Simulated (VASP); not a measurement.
# PtS2 in VASP: single point with PBE0

Aim: the single point of PtS2 with PBE0.

All numbers are computed with VASP 6.6.1; they aren't measurements. Logs are shortened: lines on timing, memory, paths and dates and some standing lists are left out, and cuts for length are marked.

## (1) The cell of the first run

The cell holds a sheet with vacuum, 3 atoms: a = 3.541 Å, b = 3.541 Å, c = 18.484 Å, α = 90.00°, β = 90.00°, γ = 120.00°.

## (2) Single point, PBE0

File POSCAR:

```
PtS2
1.0
    3.5414559606      0.0000000000      0.0000000000
   -1.7707279803      3.0669908283      0.0000000000
    0.0000000000      0.0000000000     18.4836726832
S Pt
2 1
Direct
    0.3333333333      0.6666666667      0.4328144161
    0.6666666667      0.3333333333      0.5671855839
    0.0000000000      0.0000000000      0.5000000000
```

File INCAR.step1:

```
SYSTEM = PtS2
PREC = Accurate ; ENCUT = 400
EDIFF = 1E-5 ; ISMEAR = 0
SIGMA = 0.03 ; LREAL = .False.
LASPH = .True. ; NELM = 120
ALGO = Normal ; ISIF = 2
LWAVE = .True. ; LCHARG = .False.
LDIPOL = .True. ; IDIPOL = 3
DIPOL = 0.5 0.5 0.500 ; GGA = PE
NBANDS = 18 ; GGA_COMPAT = .False.
NELMDL = -8
```

File INCAR.step2:

```
SYSTEM = PtS2
PREC = Accurate ; ENCUT = 400
EDIFF = 1E-6 ; ISMEAR = 0
SIGMA = 0.03 ; LREAL = .False.
LASPH = .True. ; NELM = 120
ALGO = Normal ; ISIF = 2
LWAVE = .False. ; LCHARG = .False.
LDIPOL = .True. ; IDIPOL = 3
DIPOL = 0.5 0.5 0.500 ; GGA = PE
LHFCALC = .True. ; AEXX = 0.25
PRECFOCK = Normal ; ISTART = 1
NBANDS = 18 ; GGA_COMPAT = .False.
```

File KPOINTS:

```
Automatic mesh
0
Gamma
  6 6 1
  0 0 0
```

Potentials or basis: VASP PAW PBE potentials, release 64 (S, Pt).

The run is started by

```bash
$ cat potpaw_PBE.64/S/POTCAR potpaw_PBE.64/Pt/POTCAR > POTCAR
$ cp INCAR.step1 INCAR
$ mpirun -np 1 vasp_std > vasp.out
$ cp INCAR.step2 INCAR
$ mpirun -np 1 vasp_std > vasp.out
```

OUTCAR:

```text
SYSTEM = PtS2
   PREC = Accurate
   ENCUT = 400
   EDIFF = 1E-6
   ISMEAR = 0
   LREAL = .False.
   LASPH = .True.
   NELM = 120
   ISIF = 2
   GGA = PE
   LHFCALC = .True.
   AEXX = 0.25
   PRECFOCK = Normal
   ISTART = 1

 ion  position               nearest neighbor table
   1  0.333  0.667  0.433-   3 2.39   3 2.39   3 2.39
   2  0.667  0.333  0.567-   3 2.39   3 2.39   3 2.39
   3  0.000  0.000  0.500-   1 2.39   2 2.39   2 2.39   1 2.39   2 2.39   1 2.39

  LATTYP: Found a hexagonal cell.
 ALAT       =     3.5414559606
 C/A-ratio  =     5.2192298560

  Lattice vectors:

 A1 = (   3.5414559606,   0.0000000000,   0.0000000000)
 A2 = (  -1.7707279803,   3.0669908283,   0.0000000000)
 A3 = (   0.0000000000,   0.0000000000,  18.4836726832)

Analysis of symmetry for initial positions (statically):
=====================================================================
 Subroutine PRICEL returns:
 Original cell was already a primitive cell.

 Routine SETGRP: Setting up the symmetry group for a
 hexagonal supercell.

 Subroutine GETGRP returns: Found 12 space group operations
 (whereof 12 operations were pure point group operations)
 out of a pool of 24 trial point group operations.

The static configuration has the point symmetry D_3d.

Analysis of symmetry for dynamics (positions and initial velocities):
=====================================================================
 Subroutine PRICEL returns:
 Original cell was already a primitive cell.

 Routine SETGRP: Setting up the symmetry group for a
 hexagonal supercell.

 Subroutine GETGRP returns: Found 12 space group operations
 (whereof 12 operations were pure point group operations)
 out of a pool of 24 trial point group operations.

The dynamic configuration has the point symmetry D_3d.

 Subroutine INISYM returns: Found 12 space group operations
 (whereof 12 operations are pure point group operations),
 and found     1 'primitive' translations

----------------------------------------------------------------------------------------

                                     Primitive cell

  volume of cell :     200.7625

  direct lattice vectors                    reciprocal lattice vectors
[... 82 lines left out ...]
   NELECT =      22.0000    total number of electrons
   NUPDOWN=      -1.0000    fix difference up-down
   EMIN   =  10.00;   EMAX   =-10.00  energy-range for DOS
   EFERMI =   0.00;   METHOD = LEGACY
   ISMEAR =     0;   SIGMA  =   0.03  broadening in eV -4-tet -1-fermi 0-gaus
   EFERMI_NEDOS =   21; number of points for ismear=-14 and -15
   IALGO  =     38    algorithm
   IMIX   =      1    mixing-type and parameters
     AMIX     =   0.40;   BMIX     =  1.00
     AMIX_MAG =   1.60;   BMIX_MAG =  1.00
  volume/ion in A,a.u.               =      66.92       451.60
  Fermi-wavevector in a.u.,A,eV,Ry     =   0.783408  1.480427  8.350285  0.613729
  Thomas-Fermi vector in A             =   1.887331
   LORBIT       =      0    0 simple, 1 ext, 2 COOP (PROOUT), +10 PAW based schemes
   GGA     = PE    functional components
   LHFCALC =     T    Hartree Fock is set to
   PRECFOCK=normal    Normal, Fast or Accurate (Low or Medium for compatibility)
   ENCUT4O =  -1.0   cutoff for four orbital integrals eV
   NKREDX  =     1    reduce k-point grid by
   NKREDY  =     1    reduce k-point grid by
   NKREDZ  =     1    reduce k-point grid by
   AEXX    =    0.2500 exact exchange contribution
   HFSCREEN=    0.0000 screening length (either q_TF or 0.3 A-1)
   HFSCREENC=   0.0000 screening length for correlation (either q_TF or 0.3 A-1)
   ENCUTFOCK=  -1.0 apply spherical cutoff to Coloumb kernel
   IVDW    =     0    specifies the selected vdW correction
   LEPSILON=     F    determine dielectric tensor
   LRPA    =     F    only Hartree local field effects (RPA)
 non-spin polarized calculation
 Gauss-broadening in eV      SIGMA  =   0.03
  energy-cutoff  :      400.00
  volume of cell :      200.76
 maximum number of plane-waves:      3676
 NGX is ok and might be reduce to    24

 dipolmoment           0.000000      0.000000      0.000000 electrons x Angstroem

 number of electron      21.9999988 magnetization

 dipolmoment           0.000000      0.000000     -0.000000 electrons x Angstroem

 Free energy of the ion-electron system (eV)
  ---------------------------------------------------
  ext. energy  EPLUGINS =         0.00000000
  ---------------------------------------------------
  free energy    TOTEN  =       -20.30404376 eV

  energy without entropy =      -20.30404376  energy(sigma->0) =      -20.30404376

 E-fermi :  -3.9211     XC(G=0):  -2.7204

 val. band max:       -4.0668001561   @ k =   0.1667   0.1667   0.0000
 cond. band min:      -0.4328165053   @ k =   0.1667   0.0000   0.0000
 fundamental gap:      3.6339836508
 Fermi energy:        -3.9210753844

 k-point     1 :       0.0000    0.0000    0.0000
  band No.  band energies     occupation
      1     -19.4844      2.00000
      2     -17.0785      2.00000
      3     -10.1258      2.00000
      4     -10.1258      2.00000
      5     -10.0639      2.00000
      6      -7.6167      2.00000
[... 124 lines left out ...]
      5      -9.8180      2.00000
      6      -7.9366      2.00000
[... 10 lines left out ...]
     17       7.2401      0.00000
     18       7.4457      0.00000

------------------------ aborting loop because EDIFF is reached ----------------------------------------

 vacuum level on the upper side and lower side of the slab       (xc-potential included)        -0.007        -0.007

  FORCE on cell =-STRESS in cart. coord.  units (eV):
  Direction    XX          YY          ZZ          XY          YZ          ZX
  --------------------------------------------------------------------------------------
  -------------------------------------------------------------------------------------
  Total       -1.2572474     -1.2572474     -1.0127029      0.0000000      0.0000000      0.0000000
  in kB      -10.0334145    -10.0334145     -8.0818360      0.0000000      0.0000000      0.0000000
  external PRESSURE =      -9.3828883 kB  Pullay stress =       0.0000000 kB

 VOLUME and BASIS-vectors are now :
 -----------------------------------------------------------------------------
  energy-cutoff  :      400.00
  volume of cell :      200.76
      direct lattice vectors                 reciprocal lattice vectors
     3.541455961  0.000000000  0.000000000     0.282369740  0.163026246  0.000000000
    -1.770727980  3.066990828  0.000000000     0.000000000  0.326052491  0.000000000
     0.000000000  0.000000000 18.483672683     0.000000000  0.000000000  0.054101802

 POSITION                                       TOTAL-FORCE (eV/Angst)
 -----------------------------------------------------------------------------------
     -0.00000      2.04466      8.00000        -0.000000      0.000000      0.382837
      1.77073      1.02233     10.48367         0.000000     -0.000000     -0.382837
      0.00000      0.00000      9.24184        -0.000000     -0.000000      0.000000
 -----------------------------------------------------------------------------------
    total drift:                                0.000000     -0.000000     -0.000028

  FREE ENERGIE OF THE ION-ELECTRON SYSTEM (eV)
  ---------------------------------------------------
  free  energy   TOTEN  =       -20.3040437582 eV

  energy  without entropy=      -20.3040437582  energy(sigma->0) =      -20.30404376

 vacuum level on the upper side and lower side of the slab         3.326         3.326
```

OUTCAR.step1:

```text
SYSTEM = PtS2
   PREC = Accurate
   ENCUT = 400
   EDIFF = 1E-5
   ISMEAR = 0
   LREAL = .False.
   LASPH = .True.
[... 359 lines left out ...]
      1.77073      1.02233     10.48367         0.000000      0.000000      0.023362
      0.00000      0.00000      9.24184        -0.000000      0.000000      0.000000
 -----------------------------------------------------------------------------------
    total drift:                                0.000000     -0.000000     -0.000000

  FREE ENERGIE OF THE ION-ELECTRON SYSTEM (eV)
  ---------------------------------------------------
  free  energy   TOTEN  =       -15.4531446193 eV

  energy  without entropy=      -15.4531446193  energy(sigma->0) =      -15.45314462

 vacuum level on the upper side and lower side of the slab         3.065         3.065
```

OSZICAR.step1:

```text
N       E                     dE             d eps       ncg     rms          rms(c)
DAV:   1     0.142137653100E+03    0.14214E+03   -0.70268E+03   252   0.753E+02
DAV:   2    -0.244891134991E+01   -0.14459E+03   -0.13612E+03   336   0.168E+02
DAV:   3    -0.165275159639E+02   -0.14079E+02   -0.13976E+02   286   0.619E+01
DAV:   4    -0.168224226071E+02   -0.29491E+00   -0.29466E+00   366   0.102E+01
DAV:   5    -0.168269513269E+02   -0.45287E-02   -0.45282E-02   326   0.122E+00
DAV:   6    -0.168271329173E+02   -0.18159E-03   -0.18159E-03   398   0.229E-01
DAV:   7    -0.168271386636E+02   -0.57464E-05   -0.57463E-05   336   0.333E-02
DAV:   8    -0.168271389091E+02   -0.24547E-06   -0.24534E-06   258   0.762E-03    0.175E+01
DAV:   9    -0.156972022043E+02    0.11299E+01   -0.71149E+00   260   0.236E+01    0.113E+01
DAV:  10    -0.155111194523E+02    0.18608E+00   -0.18594E+00   266   0.129E+01    0.467E+00
DAV:  11    -0.154571489904E+02    0.53970E-01   -0.12052E-01   310   0.323E+00    0.967E-01
DAV:  12    -0.154527236183E+02    0.44254E-02   -0.26692E-02   278   0.135E+00    0.242E-01
DAV:  13    -0.154529374322E+02   -0.21381E-03   -0.18982E-03   314   0.286E-01    0.253E-01
DAV:  14    -0.154529622795E+02   -0.24847E-04   -0.10634E-04   306   0.838E-02    0.238E-01
DAV:  15    -0.154530072833E+02   -0.45004E-04   -0.10582E-04   322   0.483E-02    0.233E-01
DAV:  16    -0.154536119456E+02   -0.60466E-03   -0.12955E-03   302   0.182E-01    0.575E-01
DAV:  17    -0.154532094424E+02    0.40250E-03   -0.59391E-04   300   0.119E-01    0.236E-01
DAV:  18    -0.154531502111E+02    0.59231E-04   -0.12152E-04   330   0.536E-02    0.111E-01
DAV:  19    -0.154531446193E+02    0.55918E-05   -0.76572E-06   264   0.187E-02
   1 F= -.15453145E+02 E0= -.15453145E+02  d E =-.580849E-21
```

Run time: 8.4 min. Hardware: 1 thread of Oxide Virtual Turin-like, shared host; peak memory 0.23 GiB.

What came out:

```
Free energy            : -20.3040 eV
Largest force          : 0.383 eV/Å
Band gap on the k mesh : 3.63 eV (least direct gap 3.71 eV)
```

Forces in eV/Å, atoms in the order of the input:
```
S    0.000  0.000  0.383
S    0.000  0.000 -0.383
Pt   0.000  0.000  0.000
```

Caveat: the PAW data sets were made with another functional, which shifts forces and pressure a little; spin-orbit coupling is left out, which moves the levels of the heavy elements.
